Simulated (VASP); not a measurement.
# WS2 (P-1) in VASP: single point with PBEsol

Aim: the single point of WS2 with PBEsol.

Everything below comes from runs of VASP 6.6.1. Logs are shortened: lines on timing, memory, paths and dates and some standing lists are left out, and cuts for length are marked.

### Step 1. The cell of the first run

The typed cell holds 6 atoms: a = 3.147 Å, b = 3.150 Å, c = 12.731 Å, α = 95.60°, β = 92.67°, γ = 119.88°.

### Step 2. Single point, PBEsol (engineering shear strain xz -0.0467, engineering shear strain yz -0.1400)

INCAR reads:

```
SYSTEM = WS2
PREC = Accurate
ENCUT = 520
EDIFF = 1E-6
ISMEAR = 0
SIGMA = 0.05
LREAL = .FALSE.
LASPH = .TRUE.
NELM = 100
ALGO = Normal
ISIF = 2
LWAVE = .FALSE.
LCHARG = .FALSE.
GGA = PS
NBANDS = 35
```

KPOINTS reads:

```
regular mesh
0
G
  12 12 2
  0 0 0
```

POSCAR reads:

```
WS2
1.0
    3.1462408358      0.0000000000     -0.0734647235
   -1.5731204179      2.7247244902     -0.1539983526
   -0.2964668872     -0.8887658288     12.6966546967
W S
2 4
Direct
    0.4560291700      0.8458385821      0.2459954328
    0.5439708300      0.1541614179      0.7540045672
    0.1471995606      0.4069066497      0.6298318513
    0.7258569516      0.4313083787      0.1217095392
    0.2741430484      0.5686916213      0.8782904608
    0.8528004394      0.5930933503      0.3701681487
```

Potentials or basis: VASP PAW PBE potentials, release 64 (W_sv, S).

Command:

```sh
$ cat potpaw_PBE.64/W_sv/POTCAR potpaw_PBE.64/S/POTCAR > POTCAR
$ mpirun -np 1 vasp_std > vasp.out
```

OUTCAR:

```text
SYSTEM = WS2
   PREC = Accurate
   ENCUT = 520
   EDIFF = 1E-6
   ISMEAR = 0
   LREAL = .FALSE.
   LASPH = .TRUE.
   NELM = 100
   ISIF = 2
   GGA = PS

 ion  position               nearest neighbor table
   1  0.456  0.846  0.246-   6 2.40   6 2.40   4 2.40   4 2.40   4 2.40   6 2.40
   2  0.544  0.154  0.754-   3 2.40   3 2.40   5 2.40   5 2.40   5 2.40   3 2.40
   3  0.147  0.407  0.630-   2 2.40   2 2.40   2 2.40
   4  0.726  0.431  0.122-   1 2.40   1 2.40   1 2.40
   5  0.274  0.569  0.878-   2 2.40   2 2.40   2 2.40
   6  0.853  0.593  0.370-   1 2.40   1 2.40   1 2.40

  LATTYP: Found a triclinic cell.
 ALAT       =     3.1470984196
 B/A-ratio  =     1.0023367949
 C/A-ratio  =     4.0715101933
 COS(alpha) =     0.0195845474
 COS(beta)  =     0.1687188222
 COS(gamma) =     0.5002457754

  Lattice vectors:

 A1 = (  -3.1462408358,   0.0000000000,   0.0734647235)
 A2 = (  -1.5731204179,  -2.7247244902,   0.2274630761)
 A3 = (  -1.8695873051,   1.8359586614,  12.5426563441)

Analysis of symmetry for initial positions (statically):
=====================================================================
 Subroutine PRICEL returns:
 Original cell was already a primitive cell.

 Routine SETGRP: Setting up the symmetry group for a
 triclinic supercell.

 Subroutine GETGRP returns: Found  2 space group operations
 (whereof  2 operations were pure point group operations)
 out of a pool of  2 trial point group operations.

The static configuration has the point symmetry S_2 .

Analysis of symmetry for dynamics (positions and initial velocities):
=====================================================================
 Subroutine PRICEL returns:
 Original cell was already a primitive cell.

 Routine SETGRP: Setting up the symmetry group for a
 triclinic supercell.

 Subroutine GETGRP returns: Found  2 space group operations
 (whereof  2 operations were pure point group operations)
 out of a pool of  2 trial point group operations.

The dynamic configuration has the point symmetry S_2 .

 Subroutine INISYM returns: Found  2 space group operations
 (whereof  2 operations are pure point group operations),
 and found     1 'primitive' translations

----------------------------------------------------------------------------------------

                                     Primitive cell

  volume of cell :     108.2512

  direct lattice vectors                    reciprocal lattice vectors
     3.146240836  0.000000000 -0.073464723     0.318315446  0.184931241  0.020377853
    -1.573120418  2.724724490 -0.153998353     0.000603162  0.368817776  0.025831328
    -0.296466887 -0.888765829 12.696654697     0.001849136  0.005543449  0.079192123

  length of vectors
     3.147098420  3.150007443 12.731175822     0.368699802  0.369721751  0.079407439

  position of ions in fractional coordinates (direct lattice)
     0.456029170  0.845838582  0.245995433
     0.543970830  0.154161418  0.754004567
     0.147199561  0.406906650  0.629831851
     0.725856952  0.431308379  0.121709539
     0.274143048  0.568691621  0.878290461
     0.852800439  0.593093350  0.370168149

  ion indices of the primitive-cell ions
   primitive index   ion index
                 1           1
                 2           2
                 3           3
                 4           4
                 5           5
                 6           6

----------------------------------------------------------------------------------------

 KPOINTS: regular mesh

Automatic generation of k-mesh.
 Grid dimensions read from file:
 generate k-points for:   12   12    2

 Generating k-lattice:

  Cartesian coordinates                     Fractional coordinates (reciprocal lattice)
     0.026526287  0.015410937  0.001698154     0.083333333  0.000000000  0.000000000
     0.000050263  0.030734815  0.002152611     0.000000000  0.083333333  0.000000000
     0.000924568  0.002771724  0.039596061     0.000000000  0.000000000  0.500000000

  Length of vectors
     0.030724983  0.030810146  0.039703720

  Shift w.r.t. Gamma in fractional coordinates (k-lattice)
     0.000000000  0.000000000  0.000000000

 Subroutine IBZKPT returns following result:
 ===========================================

 Found    148 irreducible k-points:

 Following reciprocal coordinates:
            Coordinates               Weight
  0.000000  0.000000  0.000000      1.000000
  0.083333 -0.000000  0.000000      2.000000
  0.166667 -0.000000  0.000000      2.000000
  0.250000 -0.000000  0.000000      2.000000
  0.333333  0.000000  0.000000      2.000000
  0.416667 -0.000000 -0.000000      2.000000
[... 16 lines left out ...]
  0.250000  0.166667  0.000000      2.000000
  0.333333  0.166667  0.000000      2.000000
 [... further k-points ...]
   k-points           NKPTS =    148   k-points in BZ     NKDIM =    148   number of bands    NBANDS=     35
   number of dos      NEDOS =    301   number of ions     NIONS =      6
   total plane-waves  NPLWV =  55296
   dimension x,y,z NGX =    24 NGY =   24 NGZ =   96
   dimension x,y,z NGXF=    48 NGYF=   48 NGZF=  192
   ions per type =               2   4
   NGX,Y,Z   is equivalent  to a cutoff of  12.68, 12.67, 12.54 a.u.
   NGXF,Y,Z  is equivalent  to a cutoff of  25.36, 25.33, 25.07 a.u.
 SYSTEM =  WS2
   PREC   = accura    normal or accurate (medium, high low for compatibility)
   ISTART =      0    job   : 0-new  1-cont  2-samecut
   ICHARG =      2    charge: 1-file 2-atom 10-const
   ISPIN  =      1    spin polarized calculation?
   LNONCOLLINEAR =      F non collinear calculations
   LSORBIT =      F    spin-orbit coupling
   LASPH  =      T    aspherical Exc in radial PAW
   ENCUT  =  520.0 eV  38.22 Ry    6.18 a.u.   5.85  5.86 23.67*2*pi/ulx,y,z
   NELM   =    100;   NELMIN=  2; NELMDL= -5     # of ELM steps
   EDIFF  = 0.1E-05   stopping-criterion for ELM
   LREAL  =      F    real-space projection
   EDIFFG = 0.1E-04   stopping-criterion for IOM
   NSW    =      0    number of steps for IOM
   IBRION =     -1    ionic relax: 0-MD 1-quasi-New 2-CG
   NFREE  =      0    steps in history (QN), initial steepest desc. (CG)
   ISIF   =      2    stress and relaxation
   ISYM   =      2    0-nonsym 1-usesym 2-fastsym
   POTIM  = 0.5000    time-step for ionic-motion
   TEBEG  =    0.0;   TEEND  =   0.0 temperature during run
   PSTRESS=    0.0 pullay stress
   NELECT =      52.0000    total number of electrons
   NUPDOWN=      -1.0000    fix difference up-down
   EMIN   =  10.00;   EMAX   =-10.00  energy-range for DOS
   EFERMI =   0.00;   METHOD = LEGACY
   ISMEAR =     0;   SIGMA  =   0.05  broadening in eV -4-tet -1-fermi 0-gaus
   EFERMI_NEDOS =   21; number of points for ismear=-14 and -15
   IALGO  =     38    algorithm
   IMIX   =      4    mixing-type and parameters
     AMIX     =   0.40;   BMIX     =  1.00
     AMIX_MAG =   1.60;   BMIX_MAG =  1.00
  volume/ion in A,a.u.               =      18.04       121.75
  Fermi-wavevector in a.u.,A,eV,Ry     =   1.282129  2.422873 22.366005  1.643855
  Thomas-Fermi vector in A             =   2.414459
   LORBIT       =      0    0 simple, 1 ext, 2 COOP (PROOUT), +10 PAW based schemes
   GGA     = PS    functional components
   LHFCALC =     F    Hartree Fock is set to
   AEXX    =    0.0000 exact exchange contribution
   IVDW    =     0    specifies the selected vdW correction
   LEPSILON=     F    determine dielectric tensor
   LRPA    =     F    only Hartree local field effects (RPA)
 non-spin polarized calculation
 Gauss-broadening in eV      SIGMA  =   0.05
  energy-cutoff  :      520.00
  volume of cell :      108.25
 maximum number of plane-waves:      2939
   NGX = 11   NGY = 11   NGZ = 47

 number of electron      52.0000002 magnetization

 Free energy of the ion-electron system (eV)
  ---------------------------------------------------
  ext. energy  EPLUGINS =         0.00000000
  ---------------------------------------------------
  free energy    TOTEN  =       -50.53137043 eV

  energy without entropy =      -50.53137043  energy(sigma->0) =      -50.53137043

 E-fermi :   7.5275     XC(G=0): -10.9783

 val. band max:        7.1031630436   @ k =   0.0000   0.0000   0.0000
 cond. band min:       8.1788989496   @ k =  -0.3333   0.1667   0.0000
 fundamental gap:      1.0757359060
 Fermi energy:         7.5274713091

 k-point     1 :       0.0000    0.0000    0.0000
  band No.  band energies     occupation
      1     -67.3873      2.00000
      2     -67.3873      2.00000
      3     -31.6635      2.00000
      4     -31.6635      2.00000
      5     -31.4764      2.00000
      6     -31.4764      2.00000
[... 27 lines left out ...]
     34       9.7609      0.00000
     35      11.8685      0.00000

 k-point     2 :       0.0833   -0.0000    0.0000
  band No.  band energies     occupation
      1     -67.3860      2.00000
      2     -67.3860      2.00000
      3     -31.6589      2.00000
      4     -31.6588      2.00000
      5     -31.5003      2.00000
      6     -31.5003      2.00000
[... 27 lines left out ...]
     34       9.7535      0.00000
     35      12.4338      0.00000

 k-point     3 :       0.1667   -0.0000    0.0000
  band No.  band energies     occupation
      1     -67.3824      2.00000
      2     -67.3824      2.00000
      3     -31.6461      2.00000
      4     -31.6461      2.00000
      5     -31.5699      2.00000
      6     -31.5699      2.00000
[... 27 lines left out ...]
     34      10.2685      0.00000
     35      13.4872      0.00000
[... 723 lines left out ...]
 k-point    23 :       0.2500    0.1667    0.0000
  band No.  band energies     occupation
      1     -67.3709      2.00000
      2     -67.3709      2.00000
      3     -31.7558      2.00000
      4     -31.7558      2.00000
      5     -31.6049      2.00000
      6     -31.6049      2.00000
[... 27 lines left out ...]
     34      11.6702      0.00000
     35      13.6007      0.00000

 k-point    24 :       0.3333    0.1667    0.0000
  band No.  band energies     occupation
      1     -67.3678      2.00000
      2     -67.3678      2.00000
      3     -31.8007      2.00000
      4     -31.8007      2.00000
      5     -31.6102      2.00000
      6     -31.6102      2.00000
[... 27 lines left out ...]
     34      11.7511      0.00000
     35      12.4762      0.00000

 [... further k-points ...]
[... 5 lines left out ...]
  --------------------------------------------------------------------------------------
  -------------------------------------------------------------------------------------
  Total        0.0976699     -0.2221898      0.5758724     -0.1420450     -0.1012617      0.1737778
  in kB        1.4455688     -3.2885317      8.5232316     -2.1023448     -1.4987301      2.5720078
  external PRESSURE =       2.2267562 kB  Pullay stress =       0.0000000 kB

 VOLUME and BASIS-vectors are now :
 -----------------------------------------------------------------------------
  energy-cutoff  :      520.00
  volume of cell :      108.25
      direct lattice vectors                 reciprocal lattice vectors
     3.146240836  0.000000000 -0.073464723     0.318315446  0.184931241  0.020377853
    -1.573120418  2.724724490 -0.153998353     0.000603162  0.368817776  0.025831328
    -0.296466887 -0.888765829 12.696654697     0.001849136  0.005543449  0.079192123

 POSITION                                       TOTAL-FORCE (eV/Angst)
 -----------------------------------------------------------------------------------
      0.03124      2.08604      2.95956         0.001015     -0.000752     -0.001154
      1.24541     -0.25009      9.50963        -0.001015      0.000752      0.001154
     -0.36371      0.54894      7.92328         0.000124     -0.003386     -0.017769
      1.56914      1.06703      1.42556        -0.000799     -0.002668     -0.018464
     -0.29248      0.76893     11.04363         0.000799      0.002668      0.018464
      1.64037      1.28702      4.54591        -0.000124      0.003386      0.017769
 -----------------------------------------------------------------------------------
    total drift:                               -0.000000      0.000000      0.000000

  FREE ENERGIE OF THE ION-ELECTRON SYSTEM (eV)
  ---------------------------------------------------
  free  energy   TOTEN  =       -50.5313704346 eV

  energy  without entropy=      -50.5313704346  energy(sigma->0) =      -50.53137043
```

It took 9.2 min on 1 thread of Intel Xeon 8481C, shared host; peak memory 0.53 GiB.

Results:

```yaml
Free_energy: -50.5314 eV
Pressure: 0.2 GPa
Largest_force: 0.019 eV/Å
Band_gap_on_the_k_mesh: 1.08 eV (least direct gap 1.87 eV)
```

Forces in eV/Å, atoms in the order of the input:
```
W    0.001 -0.001 -0.001
W   -0.001  0.001  0.001
S    0.000 -0.003 -0.018
S   -0.001 -0.003 -0.018
S    0.001  0.003  0.018
S    0.000  0.003  0.018
```

Stress tensor (GPa, compression positive):
```
 0.14 -0.21  0.26
-0.21 -0.33 -0.15
 0.26 -0.15  0.85
```

Levels at points of the mesh, in eV from the valence-band top:
| k point | band 24 | band 25 | band 26 | band 27 | band 28 | band 29 |
| --- | --- | --- | --- | --- | --- | --- |
| (0.00, 0.00, 0.00) | -1.63 | -1.18 | 0.00 | 2.36 | 2.37 | 2.39 |
| (0.50, 0.00, 0.00) | -1.78 | -1.69 | -1.41 | 2.39 | 2.40 | 2.77 |
| (0.00, 0.50, 0.00) | -1.72 | -1.62 | -1.47 | 2.38 | 2.41 | 2.69 |
| (0.50, 0.50, 0.00) | -1.79 | -1.68 | -1.46 | 2.40 | 2.41 | 2.75 |
| (0.00, 0.00, 0.50) | -2.15 | -0.39 | -0.29 | 2.35 | 2.38 | 2.38 |
| (0.50, 0.00, 0.50) | -1.72 | -1.60 | -1.45 | 2.38 | 2.42 | 2.62 |
| (0.00, 0.50, 0.50) | -1.76 | -1.68 | -1.45 | 2.39 | 2.40 | 2.75 |
| (0.50, 0.50, 0.50) | -1.75 | -1.55 | -1.52 | 2.39 | 2.42 | 2.77 |

Caveat: the cell differs from its parent crystal (engineering shear strain xz -0.0467, engineering shear strain yz -0.1400); the PAW data sets were made with another functional, which shifts forces and pressure a little; spin-orbit coupling is left out, which moves the levels of the heavy elements.
